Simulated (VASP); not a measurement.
Write the native input for VASP 6.6.1 that does the following.

```yaml
Task: single point
Functional: PBEsol
Potentials_or_basis: VASP PAW PBE potentials, release 64 (Ga_d)
Cutoff: 500 eV
k_mesh: 10 × 10 × 6
Occupations: fermi-dirac, width 0.1 eV
Spin: no spin polarisation
Dipole_correction: no
Further_INCAR_settings: ALGO = Normal; EDIFF = 1e-06; NBANDS = 20
```

The structure of Ga lies in POSCAR:

```
Ga
1.0
    2.6195086827      0.0000000000      0.0000000000
   -1.3097543414      2.2685610647      0.0000000000
    0.0000000000      0.0000000000      4.3752015944
Ga
2
Direct
    0.3333333333      0.6666666667      0.2500000000
    0.6666666667      0.3333333333      0.7500000000
```

This isn't the form of Ga at room conditions, which is orthorhombic.

The input as run:

INCAR

```
  ALGO = Normal
  EDIFF = 1E-6
  ENCUT = 500
  GGA = PS
  GGA_COMPAT = F
  ISIF = 2
  ISMEAR = -1
  LASPH = T
  LCHARG = F
  LREAL = F
  LWAVE = F
  NBANDS = 20
  NELM = 120
  PREC = Accurate
  SIGMA = 0.1
```

KPOINTS

```
k-points
0
Gamma
  10 10 6
```

Potentials or basis: VASP PAW PBE potentials, release 64 (Ga_d).

Launch:

```sh
$ cat potpaw_PBE.64/Ga_d/POTCAR > POTCAR
$ mpirun -np 1 vasp_std > vasp.out
```

Results of the run:

```yaml
Pressure: 40.3 GPa
Band_gap_on_the_k_mesh: zero (bands 13 and 14 overlap by 8.97 eV)
```

Caveat: the cell stands under pressure; the PAW data sets were made with another functional, which shifts forces and pressure a little.

Run time: 19 s on 1 thread of Intel Xeon 8481C (shared host), peak memory 0.15 GiB.
